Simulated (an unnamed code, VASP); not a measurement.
# One calculation of SrB2, two programs

```
Sr B
1.0
     0.00000    3.43406    3.43406
     3.43406    0.00000    3.43406
     3.43406    3.43406    0.00000
Sr B
2 4
Cartesian
  5.1511 5.1511 5.1511
  3.4341 3.4341 3.4341
  0.8585 0.8585 0.8585
  0.8585 2.5755 2.5755
  2.5755 0.8585 2.5755
  2.5755 2.5755 0.8585
```

Change from the starting cell: species swapped into the TmFe2 type (Fd-3m, No. 227).

Alike in both runs: task relaxation of cell and atoms; functional PBE; k mesh 10 × 10 × 10; occupations gaussian, width 0.1 eV; no spin polarisation.

|  | VASP | unnamed code |
| --- | --- | --- |
| version | VASP 6.6.1 | unnamed code |
| potentials or method | VASP PAW PBE potentials, release 64 (Sr_sv, B) | scalar-relativistic, plane waves, PAW |
| plane-wave cutoff (eV) | 500 | 420 |
| valence electrons in the cell | 32 | 32 |

```csv
,VASP,unnamed code,unnamed code less VASP
"gap on the k mesh at the Fermi level, each at its own relaxed structure (eV)",none,none,-
relaxed volume (Å³/atom),13.50,13.41,-0.088
relaxed length of the cell vector where the two differ most in proportion (Å),4.856,4.846,-0.0105
```

A gap of «none» marks a metal or a gap that the smearing closes.

Noted on VASP's run: the relaxation stopped at its first step, so nothing moved.

Run times:

- unnamed code: 14 s of wall time on 1 thread of an Intel Xeon Platinum 8488C (Sapphire Rapids), started by `dft run input.yaml --threads 1 --pin off --max-ram 2560MiB --backend cpu --events-out ev --progress --plain --runs-dir out`.

Each run was timed once on a host shared with other jobs, which can slow it. The unnamed code's time covers its whole relaxation, of 4 steps. The unnamed code was a development build.
